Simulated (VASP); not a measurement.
# CuGe4 in VASP: a series of runs

The runs below take CuGe4 through single point, relaxation of the atoms, with PBE.

All numbers are computed with VASP 6.6.1; they aren't measurements. Logs are shortened: lines on timing, memory, paths and dates and some standing lists are left out, and cuts for length are marked.

**1. The cell of the first run**

The cell holds a slab with vacuum, 5 atoms: a = 4.074 Å, b = 4.074 Å, c = 19.856 Å, α = 90.00°, β = 90.00°, γ = 90.00°.

**2. Single point, PBE**

Contents of INCAR:

```
SYSTEM = CuGe4
ALGO = Normal ; DIPOL = 0.5 0.5 0.342
EDIFF = 1E-6 ; ENCUT = 520
GGA = PE ; IDIPOL = 3
ISIF = 2 ; ISMEAR = 0
LASPH = .TRUE. ; LCHARG = .FALSE.
LDIPOL = .TRUE. ; LREAL = .FALSE.
LWAVE = .FALSE. ; NBANDS = 42
NELM = 80 ; PREC = Accurate
SIGMA = 0.1
```

Contents of KPOINTS:

```
k-points
0
G
  7 7 1
  0 0 0
```

Contents of POSCAR:

```
CuGe4
1.0
    4.0740542205      0.0000000000      0.0000000000
    0.0000000000      4.0740542205      0.0000000000
    0.0000000000      0.0000000000     19.8557568590
Ge Cu
4 1
Direct
    0.0000000000      0.5000000000      0.2014529100
    0.0000000000      0.0000000000      0.2739958855
    0.5000000000      0.0000000000      0.3493666156
    0.5000000000      0.5000000000      0.4208228837
    0.7500000000      1.0000000000      0.4632993899
```

Potentials or basis: VASP PAW PBE potentials, release 64 (Ge_d, Cu).

Run with:

```sh
$ cat potpaw_PBE.64/Ge_d/POTCAR potpaw_PBE.64/Cu/POTCAR > POTCAR
$ mpirun -np 1 vasp_std > vasp.out
```

OUTCAR:

```text
SYSTEM = CuGe4
   EDIFF = 1E-6
   ENCUT = 520
   GGA = PE
   ISIF = 2
   ISMEAR = 0
   LASPH = .TRUE.
   LREAL = .FALSE.
   NELM = 80
   PREC = Accurate

 ion  position               nearest neighbor table
   1  0.000  0.500  0.201-   2 2.49   2 2.49
   2  0.000  0.000  0.274-   1 2.49   1 2.49   3 2.53   3 2.53
   3  0.500  0.000  0.349-   5 2.48   4 2.48   4 2.48   2 2.53   2 2.53
   4  0.500  0.500  0.421-   5 2.43   5 2.43   3 2.48   3 2.48
   5  0.750  0.000  0.463-   4 2.43   4 2.43   3 2.48

  LATTYP: Found a simple tetragonal cell.
 ALAT       =     4.0740542205
 C/A-ratio  =     4.8737095248

  Lattice vectors:

 A1 = (   4.0740542205,   0.0000000000,   0.0000000000)
 A2 = (   0.0000000000,   4.0740542205,   0.0000000000)
 A3 = (   0.0000000000,   0.0000000000,  19.8557568590)

Analysis of symmetry for initial positions (statically):
=====================================================================
 Subroutine PRICEL returns:
 Original cell was already a primitive cell.

 Routine SETGRP: Setting up the symmetry group for a
 simple tetragonal supercell.

 Subroutine GETGRP returns: Found  2 space group operations
 (whereof  2 operations were pure point group operations)
 out of a pool of 16 trial point group operations.

The static configuration has the point symmetry C_1h.

Analysis of symmetry for dynamics (positions and initial velocities):
=====================================================================
 Subroutine PRICEL returns:
 Original cell was already a primitive cell.

 Routine SETGRP: Setting up the symmetry group for a
 simple tetragonal supercell.

 Subroutine GETGRP returns: Found  2 space group operations
 (whereof  2 operations were pure point group operations)
 out of a pool of 16 trial point group operations.

The dynamic configuration has the point symmetry C_1h.

 Subroutine INISYM returns: Found  2 space group operations
 (whereof  2 operations are pure point group operations),
 and found     1 'primitive' translations

----------------------------------------------------------------------------------------

                                     Primitive cell

  volume of cell :     329.5642

  direct lattice vectors                    reciprocal lattice vectors
[... 89 lines left out ...]
   NFREE  =      0    steps in history (QN), initial steepest desc. (CG)
   ISIF   =      2    stress and relaxation
   ISYM   =      2    0-nonsym 1-usesym 2-fastsym
   POTIM  = 0.5000    time-step for ionic-motion
   TEBEG  =    0.0;   TEEND  =   0.0 temperature during run
   PSTRESS=    0.0 pullay stress
   NELECT =      67.0000    total number of electrons
   NUPDOWN=      -1.0000    fix difference up-down
   EMIN   =  10.00;   EMAX   =-10.00  energy-range for DOS
   EFERMI =   0.00;   METHOD = LEGACY
   ISMEAR =     0;   SIGMA  =   0.10  broadening in eV -4-tet -1-fermi 0-gaus
   EFERMI_NEDOS =   21; number of points for ismear=-14 and -15
   IALGO  =     38    algorithm
   IMIX   =      4    mixing-type and parameters
     AMIX     =   0.40;   BMIX     =  1.00
     AMIX_MAG =   1.60;   BMIX_MAG =  1.00
  volume/ion in A,a.u.               =      65.91       444.80
  Fermi-wavevector in a.u.,A,eV,Ry     =   0.962616  1.819080 12.607561  0.926630
  Thomas-Fermi vector in A             =   2.092090
   LORBIT       =      0    0 simple, 1 ext, 2 COOP (PROOUT), +10 PAW based schemes
   GGA     = PE    functional components
   LHFCALC =     F    Hartree Fock is set to
   AEXX    =    0.0000 exact exchange contribution
   IVDW    =     0    specifies the selected vdW correction
   LEPSILON=     F    determine dielectric tensor
   LRPA    =     F    only Hartree local field effects (RPA)
 non-spin polarized calculation
 Gauss-broadening in eV      SIGMA  =   0.10
  energy-cutoff  :      520.00
  volume of cell :      329.56
 maximum number of plane-waves:      8917
   NGX = 15   NGY = 15   NGZ = 73

 dipolmoment           0.000000      0.000000      0.107313 electrons x Angstroem

 number of electron      66.9999936 magnetization

 dipolmoment           0.000000      0.000000     -0.048123 electrons x Angstroem

 Free energy of the ion-electron system (eV)
  ---------------------------------------------------
  ext. energy  EPLUGINS =         0.00000000
  ---------------------------------------------------
  free energy    TOTEN  =       -18.28998878 eV

  energy without entropy =      -18.27149347  energy(sigma->0) =      -18.28074112

 E-fermi :  -1.5593     XC(G=0):  -4.1940

 val. band max:       -1.6051920484   @ k =   0.0000   0.1429   0.0000
 cond. band min:      -1.5588708137   @ k =   0.4286   0.1429   0.0000
 fundamental gap:      0.0463212347
 Fermi energy:        -1.5593345484

 k-point     1 :       0.0000    0.0000    0.0000
  band No.  band energies     occupation
      1     -26.1912      2.00000
      2     -26.1536      2.00000
      3     -26.1436      2.00000
      4     -26.1334      2.00000
      5     -26.0943      2.00000
      6     -26.0032      2.00000
[... 709 lines left out ...]
     41       3.6815      0.00000
     42       4.4072      0.00000

------------------------ aborting loop because EDIFF is reached ----------------------------------------

 vacuum level on the upper side and lower side of the slab       (xc-potential included)        -0.379         0.110

  FORCE on cell =-STRESS in cart. coord.  units (eV):
  Direction    XX          YY          ZZ          XY          YZ          ZX
  --------------------------------------------------------------------------------------
  -------------------------------------------------------------------------------------
  Total       -2.6763372     -0.2433213      1.3306500      0.0000000      0.0000000      0.3026987
  in kB      -13.0110202     -1.1829071      6.4689584      0.0000000      0.0000000      1.4715706
  external PRESSURE =      -2.5749896 kB  Pullay stress =       0.0000000 kB

 VOLUME and BASIS-vectors are now :
 -----------------------------------------------------------------------------
  energy-cutoff  :      520.00
  volume of cell :      329.56
      direct lattice vectors                 reciprocal lattice vectors
     4.074054220  0.000000000  0.000000000     0.245455742  0.000000000  0.000000000
     0.000000000  4.074054220  0.000000000     0.000000000  0.245455742  0.000000000
     0.000000000  0.000000000 19.855756859     0.000000000  0.000000000  0.050363228

 POSITION                                       TOTAL-FORCE (eV/Angst)
 -----------------------------------------------------------------------------------
      0.00000      2.03703      4.00000        -0.013850      0.000000      0.011884
      0.00000      0.00000      5.44040         0.021282      0.000000     -0.029854
      2.03703      0.00000      6.93694        -0.072382      0.000000     -0.915505
      2.03703      2.03703      8.35576        -0.174916      0.000000      0.891185
      3.05554      0.00000      9.19916         0.239866      0.000000      0.042289
 -----------------------------------------------------------------------------------
    total drift:                                0.000004      0.000000      0.003401

  FREE ENERGIE OF THE ION-ELECTRON SYSTEM (eV)
  ---------------------------------------------------
  free  energy   TOTEN  =       -18.2899887754 eV

  energy  without entropy=      -18.2714934664  energy(sigma->0) =      -18.28074112

 vacuum level on the upper side and lower side of the slab         2.669         3.152
```

stdout:

```text
POSCAR found type information on POSCAR GeCu
 POSCAR found :  2 types and       5 ions
 scaLAPACK will be used
 LDA part: xc-table for (Slater+PW92), standard interpolation
 POSCAR, INCAR and KPOINTS ok, starting setup
 FFT: planning ... GRIDC
 FFT: planning ... GRID_SOFT
 FFT: planning ... GRID
 WAVECAR not read
 entering main loop
```

Wall time 9.9 min (1 thread of AMD EPYC 7R43 (Zen 3), shared host); peak memory 0.42 GiB.

Results:

```
Free energy            : -18.2900 eV
Largest force          : 0.918 eV/Å
Band gap on the k mesh : zero (an odd number of electrons rules out a gap without spin polarisation)
```

Forces in eV/Å, atoms in the order of the input:
```
Ge  -0.014  0.000  0.012
Ge   0.021  0.000 -0.030
Ge  -0.072  0.000 -0.916
Ge  -0.175  0.000  0.891
Cu   0.240  0.000  0.042
```

Levels at points of the mesh, in eV from the Fermi level:
| k point | band 31 | band 32 | band 33 | band 34 | band 35 | band 36 |
| --- | --- | --- | --- | --- | --- | --- |
| (0.00, 0.00, 0.00) | -1.54 | -0.64 | -0.48 | 0.77 | 1.38 | 1.55 |

Caveat: an odd number of electrons without spin polarisation forces a metal; a magnetic or distorted state may lie lower.

**3. Relaxation of the atoms, PBE**

Contents of INCAR:

```
SYSTEM = CuGe4
  PREC = Accurate
  ENCUT = 520
  EDIFF = 1E-7
  ISMEAR = 0
  SIGMA = 0.1
  LREAL = .FALSE.
  LASPH = .TRUE.
  NELM = 80
  ALGO = Fast
  ISIF = 2
  LWAVE = .FALSE.
  LCHARG = .FALSE.
  LDIPOL = .TRUE.
  IDIPOL = 3
  DIPOL = 0.5 0.5 0.356
  GGA = PE
  IBRION = 2
  NSW = 36
  EDIFFG = -0.025
  KPAR = 4
```

Contents of KPOINTS:

```
Automatic mesh
0
G
  7 7 1
  0 0 0
```

Contents of POSCAR:

```
CuGe4
1.0
    4.0740542205      0.0000000000      0.0000000000
    0.0000000000      4.0740542205      0.0000000000
    0.0000000000      0.0000000000     19.8557568590
Ge Cu
4 1
Selective dynamics
Direct
    0.0000000000      0.5000000000      0.2014529100  F F F
    0.0000000000      0.0000000000      0.2739958855  F F F
    0.5000000000      0.0000000000      0.3493666156  F F F
    0.5000000000      0.5000000000      0.4208228837  F F F
    0.6250000000      0.5000000000      0.5324386987  F F T
```

Potentials or basis: VASP PAW PBE potentials, release 64 (Ge_d, Cu).

Run with:

```sh
$ cat potpaw_PBE.64/Ge_d/POTCAR potpaw_PBE.64/Cu/POTCAR > POTCAR
$ mpirun -np 4 vasp_std > vasp.out
```

Wall time 5 min (4 MPI ranks of Oxide Virtual Turin-like, shared host); peak memory 0.47 GiB.

The run converged. Its results:

```
Free energy               : -17.8350 eV
Energy gained by relaxing : 0.3 meV/atom
Ionic steps               : 3
Band gap on the k mesh    : zero (an odd number of electrons rules out a gap without spin polarisation)
```

The path:
| step | energy change (eV) | largest force on free atoms (eV/Å) | pressure (GPa) |
| --- | --- | --- | --- |
| 1 | 0.0000 | 0.1460 | -0.65 |
| 2 | -0.0008 | 0.0939 | -0.63 |
| 3 | -0.0014 | 0.0060 | -0.60 |

Final structure:
```
Ge Cu
1.0
     4.07405    0.00000    0.00000
     0.00000    4.07405    0.00000
     0.00000    0.00000   19.85576
Ge Cu
4 1
Direct
  0.00000 0.50000 0.20145
  0.00000 0.00000 0.27400
  0.50000 0.00000 0.34937
  0.50000 0.50000 0.42082
  0.62500 0.50000 0.53150
```

Levels at points of the mesh, in eV from the Fermi level:
| k point | band 29 | band 30 | band 31 | band 32 | band 33 | band 34 | band 35 | band 36 | band 37 | band 38 |
| --- | --- | --- | --- | --- | --- | --- | --- | --- | --- | --- |
| (0.00, 0.00, 0.00) | -1.83 | -1.74 | -1.59 | -1.33 | -0.45 | 0.73 | 1.13 | 1.71 | 1.91 | 1.95 |

Caveat: an odd number of electrons without spin polarisation forces a metal; a magnetic or distorted state may lie lower.

**4. Relaxation of the atoms, PBE**

Contents of INCAR:

```
SYSTEM = CuGe4
PREC = Accurate
ENCUT = 520
EDIFF = 1E-6
ISMEAR = 0
SIGMA = 0.1
LREAL = .False.
LASPH = .True.
NELM = 100
ALGO = Fast
ISIF = 2
LWAVE = .False.
LCHARG = .False.
LDIPOL = .True.
IDIPOL = 3
DIPOL = 0.5 0.5 0.344
GGA = PE
IBRION = 2
NSW = 36
EDIFFG = -0.025
KPAR = 4
```

Contents of KPOINTS:

```
regular mesh
0
Gamma
  7 7 1
  0 0 0
```

Changes to POSCAR since step 3:

```diff
@@ -13,2 +13,2 @@
     0.5000000000      0.5000000000      0.4208228837  F F F
-    0.6250000000      0.5000000000      0.5324386987  F F T
+    1.0000000000      0.6250000000      0.4731133013  F F T
```

Potentials or basis: VASP PAW PBE potentials, release 64 (Ge_d, Cu).

Run with:

```sh
$ cat potpaw_PBE.64/Ge_d/POTCAR potpaw_PBE.64/Cu/POTCAR > POTCAR
$ mpirun -np 4 vasp_std > vasp.out
```

OUTCAR:

```text
SYSTEM = CuGe4
   PREC = Accurate
   ENCUT = 520
   EDIFF = 1E-6
   ISMEAR = 0
   LREAL = .False.
   LASPH = .True.
   NELM = 100
   ISIF = 2
   GGA = PE
   IBRION = 2
   NSW = 36
   EDIFFG = -0.025

 ion  position               nearest neighbor table
   1  0.000  0.500  0.201-   2 2.49   2 2.49
   2  0.000  0.000  0.274-   1 2.49   1 2.49   3 2.53   3 2.53
   3  0.500  0.000  0.349-   4 2.48   4 2.48   2 2.53   2 2.53
   4  0.500  0.500  0.421-   5 2.34   5 2.34   3 2.48   3 2.48
   5  0.000  0.625  0.473-   4 2.34   4 2.34

[... 952 lines left out ...]
  -------------------------------------------------------------------------------------
  Total       -1.2819199     -0.4977651     -0.0611843      0.0000000     -0.3571830      0.0000000
  in kB       -6.2320568     -2.4198864     -0.2974478      0.0000000     -1.7364461      0.0000000
  external PRESSURE =      -2.9831304 kB  Pullay stress =       0.0000000 kB

 VOLUME and BASIS-vectors are now :
 -----------------------------------------------------------------------------
  energy-cutoff  :      520.00
  volume of cell :      329.56
      direct lattice vectors                 reciprocal lattice vectors
     4.074054220  0.000000000  0.000000000     0.245455742  0.000000000  0.000000000
     0.000000000  4.074054220  0.000000000     0.000000000  0.245455742  0.000000000
     0.000000000  0.000000000 19.855756859     0.000000000  0.000000000  0.050363228

 POSITION                                       TOTAL-FORCE (eV/Angst)
 -----------------------------------------------------------------------------------
      0.00000      2.03703      4.00000         0.000000     -0.009144     -0.015777
      0.00000      0.00000      5.44040         0.000000      0.075873      0.092818
      2.03703      0.00000      6.93694         0.000000      0.043758     -0.132837
      2.03703      2.03703      8.35576         0.000000     -0.001191      0.076909
      0.00000      2.54628      9.39268         0.000000     -0.109296     -0.021113
 -----------------------------------------------------------------------------------
    total drift:                                0.000000     -0.000048      0.006638

  FREE ENERGIE OF THE ION-ELECTRON SYSTEM (eV)
  ---------------------------------------------------
  free  energy   TOTEN  =       -18.8566747937 eV

  energy  without entropy=      -18.8419601183  energy(sigma->0) =      -18.84931746

 reached required accuracy - stopping structural energy minimisation

 vacuum level on the upper side and lower side of the slab         2.508         3.192
```

OSZICAR:

```text
N       E                     dE             d eps       ncg     rms          rms(c)
DAV:   1     0.593823614253E+03    0.59382E+03   -0.33737E+04  1552   0.266E+03
DAV:   2     0.761509562537E+02   -0.51767E+03   -0.50739E+03  1400   0.700E+02
DAV:   3    -0.150484576688E+02   -0.91199E+02   -0.89756E+02  1712   0.209E+02
[... 23 lines left out ...]
       N       E                     dE             d eps       ncg     rms          rms(c)
DAV:   1    -0.188566710880E+02   -0.31264E-04   -0.10465E-02  1160   0.307E-01    0.689E-03
RMM:   2    -0.188566736017E+02   -0.25137E-05   -0.34234E-05  1246   0.370E-02    0.588E-03
RMM:   3    -0.188566741558E+02   -0.55407E-06   -0.11701E-05   978   0.253E-02    0.354E-03
RMM:   4    -0.188566747937E+02   -0.63795E-06   -0.67256E-06   957   0.137E-02
   2 F= -.18856675E+02 E0= -.18849317E+02  d E =-.343002E-04
```

CONTCAR:

```text
CuGe4
   1.00000000000000
     4.0740542204999999    0.0000000000000000    0.0000000000000000
     0.0000000000000000    4.0740542204999999    0.0000000000000000
     0.0000000000000000    0.0000000000000000   19.8557568589999995
  Ge              Cu
     4     1
Selective dynamics
Direct
     0.0000000000000000    0.5000000000000000    0.2014529100000004   F   F   F
     0.0000000000000000    0.0000000000000000    0.2739958854999998   F   F   F
     0.5000000000000000    0.0000000000000000    0.3493666155999975   F   F   F
     0.5000000000000000    0.5000000000000000    0.4208228836999979   F   F   F
     0.0000000000000000    0.6250000000000000    0.4730457794931252   F   F   T

  0.00000000E+00  0.00000000E+00  0.00000000E+00
  0.00000000E+00  0.00000000E+00  0.00000000E+00
  0.00000000E+00  0.00000000E+00  0.00000000E+00
  0.00000000E+00  0.00000000E+00  0.00000000E+00
  0.00000000E+00  0.00000000E+00  0.00000000E+00
```

It took 2.9 min on 4 MPI ranks of Oxide Virtual Turin-like, shared host; peak memory 0.45 GiB.

Results:

```yaml
Free_energy: -18.8567 eV
Energy_gained_by_relaxing: 0.0 meV/atom
Ionic_steps: 2
Band_gap_on_the_k_mesh: zero (an odd number of electrons rules out a gap without spin polarisation)
```

Final structure:
```
Ge Cu
1.0
     4.07405    0.00000    0.00000
     0.00000    4.07405    0.00000
     0.00000    0.00000   19.85576
Ge Cu
4 1
Direct
  0.00000 0.50000 0.20145
  0.00000 0.00000 0.27400
  0.50000 0.00000 0.34937
  0.50000 0.50000 0.42082
  0.00000 0.62500 0.47305
```

Caveat: an odd number of electrons without spin polarisation forces a metal; a magnetic or distorted state may lie lower.

**5. Relaxation of the atoms, PBE**

Contents of INCAR:

```
SYSTEM = CuGe4
ALGO     = Fast           ! electronic algorithm
DIPOL    = 0.5 0.5 0.350
EDIFF    = 1E-6           ! SCF threshold, eV
EDIFFG   = -0.025         ! ionic threshold
ENCUT    = 520            ! plane-wave cutoff, eV
GGA      = PE             ! functional
IBRION   = 2              ! ionic algorithm
IDIPOL   = 3            
ISIF     = 2              ! what is computed and relaxed
ISMEAR   = 0              ! smearing method
KPAR     = 4            
LASPH    = .TRUE.         ! aspherical terms in the spheres
LCHARG   = .FALSE.        ! write CHGCAR
LDIPOL   = .TRUE.       
LREAL    = .FALSE.        ! projectors in reciprocal space
LWAVE    = .FALSE.        ! write WAVECAR
NELM     = 100            ! most SCF steps
NSW      = 36             ! ionic steps
PREC     = Accurate       ! precision mode
SIGMA    = 0.1            ! smearing width, eV
```

Contents of KPOINTS:

```
k-points
0
G
  7 7 1
  0 0 0
```

Changes to POSCAR since step 4:

```diff
@@ -13,2 +13,2 @@
     0.5000000000      0.5000000000      0.4208228837  F F F
-    1.0000000000      0.6250000000      0.4731133013  F F T
+    0.8750000000      0.5000000000      0.5060806977  F F T
```

Run with:

```sh
$ cat potpaw_PBE.64/Ge_d/POTCAR potpaw_PBE.64/Cu/POTCAR > POTCAR
$ mpirun -np 4 vasp_std > vasp.out
```

It took 5.4 min on 4 MPI ranks of Oxide Virtual Turin-like, shared host; peak memory 0.46 GiB.

It converged, with:

* Free energy: -18.3259 eV
* Energy gained by relaxing: 4.2 meV/atom
* Ionic steps: 4
* Band gap on the k mesh: zero (an odd number of electrons rules out a gap without spin polarisation)

Step by step:
```tsv
step	energy change (eV)	largest force on free atoms (eV/Å)	pressure (GPa)
1	0.0000	0.4380	-0.72
2	-0.0083	0.3470	-0.69
3	-0.0209	0.0419	-0.53
4	-0.0211	0.0047	-0.50
```

Final structure:
```
Ge Cu
1.0
     4.07405    0.00000    0.00000
     0.00000    4.07405    0.00000
     0.00000    0.00000   19.85576
Ge Cu
4 1
Cartesian
  0.0000 2.0370 4.0000
  0.0000 0.0000 5.4404
  2.0370 0.0000 6.9369
  2.0370 2.0370 8.3558
  3.5648 2.0370 9.9554
```

Levels at points of the mesh, in eV from the Fermi level:
```csv
k point,band 30,band 31,band 32,band 33,band 34,band 35,band 36,band 37
"(0.00, 0.00, 0.00)",-1.55,-1.36,-0.79,-0.29,1.21,1.32,1.89,2.08
```

Caveat: an odd number of electrons without spin polarisation forces a metal; a magnetic or distorted state may lie lower.

**6. Summary**

```csv
task,cell,atoms held fixed (from 0),atoms held along some axes (from 0),gap on the mesh (eV)
single point,"as given, atomic positions A",-,-,none
relaxation of the atoms,"atoms relaxed, atomic positions B","[0, 1, 2, 3]",atom 4 along a and b,none
relaxation of the atoms,"atoms relaxed, atomic positions C","[0, 1, 2, 3]",atom 4 along a and b,none
relaxation of the atoms,"atoms relaxed, atomic positions D","[0, 1, 2, 3]",atom 4 along a and b,none
```

Alike in all rows: level PBE; potentials or basis VASP PAW PBE potentials, release 64 (Ge_d, Cu); no spin polarisation; k mesh 7 × 7 × 1; cutoff (eV) 520; smearing gaussian 0.1 eV.

Caveats: an odd number of electrons without spin polarisation forces a metal; a magnetic or distorted state may lie lower.

Total energies depend on the potentials used, so only differences within one code and one set of settings carry meaning.

The gap in the log of VASP goes by the Fermi energy; the results here count the filled bands.